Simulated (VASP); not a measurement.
# WSeS in VASP: single point with PBEsol

Aim: the single point of WSeS with PBEsol.

Program: VASP 6.6.1. These are calculated values, not measurements. Logs are shortened: lines on timing, memory, paths and dates and some standing lists are left out, and cuts for length are marked.

## 1. The cell of the first run

The cell holds a slab with vacuum, 3 atoms: a = 3.206 Å, b = 3.206 Å, c = 21.400 Å, α = 90.00°, β = 90.00°, γ = 120.00°.

## 2. Single point, PBEsol, non-collinear spin, zero start, spin-orbit coupling

Input file INCAR:

```
SYSTEM = WSeS
PREC = Accurate ; ENCUT = 400
EDIFF = 1E-6 ; ISMEAR = 0
SIGMA = 0.04 ; LREAL = .FALSE.
LASPH = .TRUE. ; NELM = 200
ALGO = Normal ; ISIF = 2
LWAVE = .FALSE. ; LCHARG = .TRUE.
MAGMOM = 0 0 0 0 0 0 0 0 0 ; LORBIT = 11
LSORBIT = .TRUE. ; GGA_COMPAT = .FALSE.
LORBMOM = .TRUE. ; LMAXMIX = 4
LDIPOL = .TRUE. ; IDIPOL = 3
DIPOL = 0.5 0.5 0.422 ; GGA = PS
LVHAR = .TRUE. ; LVACPOTAV = .TRUE.
NBANDS = 39 ; NELMDL = -8
```

Input file KPOINTS:

```
regular mesh
0
G
  12 12 1
  0 0 0
```

Input file POSCAR:

```
WSeS
1.0
    3.2057712614      0.0000000000      0.0000000000
   -1.6028856307      2.7762793511      0.0000000000
    0.0000000000      0.0000000000     21.4000000000
S W Se
1 1 1
Direct
    0.6666666667      0.3333333333      0.3469913555
    0.3333333333      0.6666666667      0.4189483816
    0.6666666667      0.3333333333      0.4987769266
```

Potentials or basis: VASP PAW PBE potentials, release 64 (S, W_sv, Se).

On the command line:

```sh
$ cat potpaw_PBE.64/S/POTCAR potpaw_PBE.64/W_sv/POTCAR potpaw_PBE.64/Se/POTCAR > POTCAR
$ mpirun -np 1 vasp_ncl > vasp.out
```

OUTCAR:

```text
SYSTEM = WSeS
   PREC = Accurate
   ENCUT = 400
   EDIFF = 1E-6
   ISMEAR = 0
   LREAL = .FALSE.
   LASPH = .TRUE.
   NELM = 200
   ISIF = 2
   LORBIT = 11
   LSORBIT = .TRUE.
   GGA = PS
   NELMDL = -8

 ion  position               nearest neighbor table
   1  0.667  0.333  0.347-   2 2.41   2 2.41   2 2.41
   2  0.333  0.667  0.419-   1 2.41   1 2.41   1 2.41   3 2.52   3 2.52   3 2.52
   3  0.667  0.333  0.499-   2 2.52   2 2.52   2 2.52

  LATTYP: Found a hexagonal cell.
 ALAT       =     3.2057712614
 C/A-ratio  =     6.6754606786

  Lattice vectors:

 A1 = (   3.2057712614,   0.0000000000,   0.0000000000)
 A2 = (  -1.6028856307,   2.7762793511,   0.0000000000)
 A3 = (   0.0000000000,   0.0000000000,  21.4000000000)

Analysis of symmetry for initial positions (statically):
=====================================================================
 Subroutine PRICEL returns:
 Original cell was already a primitive cell.

 Routine SETGRP: Setting up the symmetry group for a
 hexagonal supercell.

 Subroutine GETGRP returns: Found  6 space group operations
 (whereof  6 operations were pure point group operations)
 out of a pool of 24 trial point group operations.

The static configuration has the point symmetry C_3v.

Analysis of symmetry for dynamics (positions and initial velocities):
=====================================================================
 Subroutine PRICEL returns:
 Original cell was already a primitive cell.

 Routine SETGRP: Setting up the symmetry group for a
 hexagonal supercell.

 Subroutine GETGRP returns: Found  6 space group operations
 (whereof  6 operations were pure point group operations)
 out of a pool of 24 trial point group operations.

The dynamic configuration has the point symmetry C_3v.

Analysis of structural, dynamic, and magnetic symmetry:
=====================================================================
 Subroutine PRICEL returns:
 Original cell was already a primitive cell.

 Routine SETGRP: Setting up the symmetry group for a
 hexagonal supercell.

 Subroutine GETGRP returns: Found  6 space group operations
 (whereof  6 operations were pure point group operations)
 out of a pool of 24 trial point group operations.

The overall configuration has the point symmetry C_3v.

 Subroutine INISYM returns: Found  6 space group operations
 (whereof  6 operations are pure point group operations),
 and found     1 'primitive' translations

----------------------------------------------------------------------------------------

                                     Primitive cell

  volume of cell :     190.4625

  direct lattice vectors                    reciprocal lattice vectors
     3.205771261  0.000000000  0.000000000     0.311937415  0.180097150  0.000000000
    -1.602885631  2.776279351  0.000000000     0.000000000  0.360194301  0.000000000
     0.000000000  0.000000000 21.400000000     0.000000000  0.000000000  0.046728972

  length of vectors
     3.205771261  3.205771261 21.400000000     0.360194301  0.360194301  0.046728972

  position of ions in fractional coordinates (direct lattice)
     0.666666667  0.333333333  0.346991356
     0.333333333  0.666666667  0.418948382
     0.666666667  0.333333333  0.498776927

  ion indices of the primitive-cell ions
   primitive index   ion index
                 1           1
                 2           2
                 3           3

----------------------------------------------------------------------------------------

 KPOINTS: regular mesh

Automatic generation of k-mesh.
 Grid dimensions read from file:
 generate k-points for:   12   12    1

 Generating k-lattice:

  Cartesian coordinates                     Fractional coordinates (reciprocal lattice)
     0.025994785  0.015008096  0.000000000     0.083333333  0.000000000  0.000000000
[... 102 lines left out ...]

 number of electron      26.0000006 magnetization       0.0000000      0.0000000     -0.0000000

 dipolmoment           0.000000      0.000000     -0.033499 electrons x Angstroem

 Free energy of the ion-electron system (eV)
  ---------------------------------------------------
  ext. energy  EPLUGINS =         0.00000000
  ---------------------------------------------------
  free energy    TOTEN  =       -25.00018116 eV

  energy without entropy =      -25.00018116  energy(sigma->0) =      -25.00018116

 E-fermi :  -1.3739     XC(G=0):  -3.7449

 val. band max:       -1.7327537698   @ k =   0.3333   0.3333   0.0000
 cond. band min:      -0.2501478000   @ k =   0.1667   0.1667   0.0000
 fundamental gap:      1.4826059698
 Fermi energy:        -1.3739136621

 k-point     1 :       0.0000    0.0000    0.0000
  band No.  band energies     occupation
      1     -75.8597      1.00000
      2     -75.8597      1.00000
      3     -45.9309      1.00000
      4     -45.9309      1.00000
      5     -37.3109      1.00000
      6     -37.3109      1.00000
[... 973 lines left out ...]
     37       5.2403      0.00000
     38       5.2936      0.00000

 [... further k-points ...]

 [bands above 38 left out]

------------------------ aborting loop because EDIFF is reached ----------------------------------------

  FORCE on cell =-STRESS in cart. coord.  units (eV):
  Direction    XX          YY          ZZ          XY          YZ          ZX
  --------------------------------------------------------------------------------------
  -------------------------------------------------------------------------------------
  Total        0.1154671      0.1154671     -0.0284052      0.0000000      0.0000000     -0.0000000
  in kB        0.9713135      0.9713135     -0.2389454      0.0000000      0.0000000     -0.0000000
  external PRESSURE =       0.5678939 kB  Pullay stress =       0.0000000 kB

 VOLUME and BASIS-vectors are now :
 -----------------------------------------------------------------------------
  energy-cutoff  :      400.00
  volume of cell :      190.46
      direct lattice vectors                 reciprocal lattice vectors
     3.205771261  0.000000000  0.000000000     0.311937415  0.180097150  0.000000000
    -1.602885631  2.776279351  0.000000000     0.000000000  0.360194301  0.000000000
     0.000000000  0.000000000 21.400000000     0.000000000  0.000000000  0.046728972

 POSITION                                       TOTAL-FORCE (eV/Angst)
 -----------------------------------------------------------------------------------
      1.60289      0.92543      7.42562        -0.000000     -0.000000      0.061968
     -0.00000      1.85085      8.96550        -0.000000      0.000000     -0.117589
      1.60289      0.92543     10.67383         0.000000     -0.000000      0.055621
 -----------------------------------------------------------------------------------
    total drift:                                0.000000     -0.000000     -0.000348

  FREE ENERGIE OF THE ION-ELECTRON SYSTEM (eV)
  ---------------------------------------------------
  free  energy   TOTEN  =       -25.0001811606 eV

  energy  without entropy=      -25.0001811606  energy(sigma->0) =      -25.00018116

 vacuum level on the upper side and lower side of the slab         3.148         3.829

 orbital moment (x)

 # of ion     p       d       tot
 ----------------------------------------
  1         0.000   0.000   0.000
  2         0.000  -0.000  -0.000
  3         0.000  -0.000  -0.000
 ----------------------------------------
            0.000  -0.000  -0.000

 orbital moment (y)

 # of ion     p       d       tot
 ----------------------------------------
  1        -0.000   0.000  -0.000
  2        -0.000   0.000   0.000
  3         0.000  -0.000  -0.000
 ----------------------------------------
           -0.000   0.000   0.000

 orbital moment (z)

 # of ion     p       d       tot
 ----------------------------------------
  1         0.000   0.000   0.000
  2         0.000   0.000   0.000
  3         0.000  -0.000  -0.000
 ----------------------------------------
            0.000  -0.000  -0.000

 Spin-Orbit-Coupling matrix elements

 Ion:    1  E_soc:     -0.0029556
 l=   1
     0.0000000    -0.0004666    -0.0005446
    -0.0004666     0.0000000    -0.0004666
    -0.0005446    -0.0004666     0.0000000
 l=   2
     0.0000000     0.0000000     0.0000000     0.0000000     0.0000000
     0.0000000     0.0000000     0.0000000     0.0000000     0.0000000
     0.0000000     0.0000000     0.0000000     0.0000000     0.0000000
     0.0000000     0.0000000     0.0000000     0.0000000     0.0000000
     0.0000000     0.0000000     0.0000000     0.0000000     0.0000000
 l=   3
     0.0000000     0.0000000     0.0000000     0.0000000     0.0000000     0.0000000     0.0000000
     0.0000000     0.0000000     0.0000000     0.0000000     0.0000000     0.0000000     0.0000000
     0.0000000     0.0000000     0.0000000     0.0000000     0.0000000     0.0000000     0.0000000
     0.0000000     0.0000000     0.0000000     0.0000000     0.0000000     0.0000000     0.0000000
[... 29 lines left out ...]
 l=   2
     0.0000000     0.0000063     0.0000000     0.0000063     0.0000020
     0.0000063     0.0000000     0.0000045     0.0000151     0.0000063
     0.0000000     0.0000045     0.0000000     0.0000045     0.0000000
     0.0000063     0.0000151     0.0000045     0.0000000     0.0000063
     0.0000020     0.0000063     0.0000000     0.0000063     0.0000000
 l=   3
     0.0000000     0.0000000     0.0000000     0.0000000     0.0000000     0.0000000     0.0000000
     0.0000000     0.0000000     0.0000000     0.0000000     0.0000000     0.0000000     0.0000000
     0.0000000     0.0000000     0.0000000     0.0000000     0.0000000     0.0000000     0.0000000
     0.0000000     0.0000000     0.0000000     0.0000000     0.0000000     0.0000000     0.0000000
     0.0000000     0.0000000     0.0000000     0.0000000     0.0000000     0.0000000     0.0000000
     0.0000000     0.0000000     0.0000000     0.0000000     0.0000000     0.0000000     0.0000000
     0.0000000     0.0000000     0.0000000     0.0000000     0.0000000     0.0000000     0.0000000

 total charge

# of ion       s       p       d       tot
------------------------------------------
    1        1.350   2.342   0.000   3.693
    2        2.319   6.316   3.416  12.051
    3        1.477   2.359   0.073   3.910
--------------------------------------------------
tot          5.147  11.018   3.489  19.654

 magnetization (x)

# of ion       s       p       d       tot
------------------------------------------
    1        0.000   0.000   0.000   0.000
    2        0.000   0.000   0.000   0.000
    3        0.000   0.000   0.000   0.000
--------------------------------------------------
tot          0.000   0.000   0.000   0.000

 magnetization (y)

# of ion       s       p       d       tot
------------------------------------------
    1        0.000   0.000   0.000   0.000
    2        0.000   0.000   0.000   0.000
    3        0.000   0.000   0.000   0.000
--------------------------------------------------
tot          0.000   0.000   0.000   0.000

 magnetization (z)

# of ion       s       p       d       tot
------------------------------------------
    1       -0.000   0.000   0.000   0.000
    2        0.000   0.000  -0.000  -0.000
    3        0.000   0.000  -0.000   0.000
--------------------------------------------------
tot         -0.000   0.000  -0.000   0.000
```

Run time: 20 min. Hardware: 1 thread of Oxide Virtual Turin-like, shared host; peak memory 0.73 GiB.

Results:

```
Free energy                                           : -25.0002 eV
Largest force                                         : 0.118 eV/Å
Net moment                                            : 0.00 μB per cell
Valence electrons inside the program's atomic spheres : S 3.69; W 12.05; Se 3.91
```

Forces in eV/Å, atoms in the order of the input:
```
S    0.000  0.000  0.062
W    0.000  0.000 -0.118
Se   0.000  0.000  0.056
```

Moments on the atoms (μB; x, y, z):
```
S   0.00 0.00 0.00
W   0.00 0.00 0.00
Se  0.00 0.00 0.00
```

Caveat: the PAW data sets were made with another functional, which shifts forces and pressure a little.
